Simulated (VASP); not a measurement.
Set up this calculation in VASP 6.6.1, as the native input.

| Property | Result |
| --- | --- |
| Task | single point |
| Functional | PBE |
| Potentials or basis | VASP PAW PBE potentials, release 64 (Sn_d, O) |
| Cutoff | 520 eV |
| k mesh | 10 × 10 × 10 |
| Occupations | gaussian, width 0.1 eV |
| Spin | no spin polarisation |
| Dipole correction | no |
| Further INCAR settings | ALGO = Normal; EDIFF = 1e-06; NBANDS = 42 |

The structure of SnO3 lies in POSCAR:

```
SnO3
1.0
    4.2190560526      0.0000000000      0.0000000000
    0.0000000000      4.2190560526      0.0000000000
    0.0000000000      0.0000000000      4.2190560526
Sn O
2 6
Direct
    0.5000000000      0.5000000000      0.5000000000
    0.0000000000      0.0000000000      0.0000000000
    0.5000000000      0.2500000000      0.0000000000
    0.5000000000      0.7500000000      0.0000000000
    0.2500000000      0.0000000000      0.5000000000
    0.7500000000      0.0000000000      0.5000000000
    0.0000000000      0.5000000000      0.2500000000
    0.0000000000      0.5000000000      0.7500000000
```

These files were run (other wordings do the same):

INCAR

```
ALGO     = Normal         # electronic algorithm
EDIFF    = 1E-6           # SCF threshold, eV
ENCUT    = 520            # plane-wave cutoff, eV
GGA      = PE             # functional
ISIF     = 2              # what is computed and relaxed
ISMEAR   = 0              # smearing method
LASPH    = T              # aspherical terms in the spheres
LCHARG   = T              # write CHGCAR
LELF     = T              # ELF
LREAL    = F              # projectors in reciprocal space
LVHAR    = T            
LWAVE    = F              # write WAVECAR
NBANDS   = 42             # bands
NELM     = 100            # most SCF steps
PREC     = Accurate       # precision mode
SIGMA    = 0.1            # smearing width, eV
```

KPOINTS

```
k-points
0
Gamma
  10 10 10
```

Potentials or basis: VASP PAW PBE potentials, release 64 (Sn_d, O).

The run is started by

```bash
$ cat potpaw_PBE.64/Sn_d/POTCAR potpaw_PBE.64/O/POTCAR > POTCAR
$ mpirun -np 1 vasp_std > vasp.out
```

Results of the run:

| Quantity | Value |
| --- | --- |
| Pressure | 0.1 GPa |
| Band gap on the k mesh | zero (bands 32 and 33 overlap by 1.72 eV) |

Caveat: spin-orbit coupling is left out, which moves the levels of the heavy elements.

It took 110 s on 1 thread of AMD EPYC 7R13 Processor (Zen 3) (shared host), peak memory 0.23 GiB.
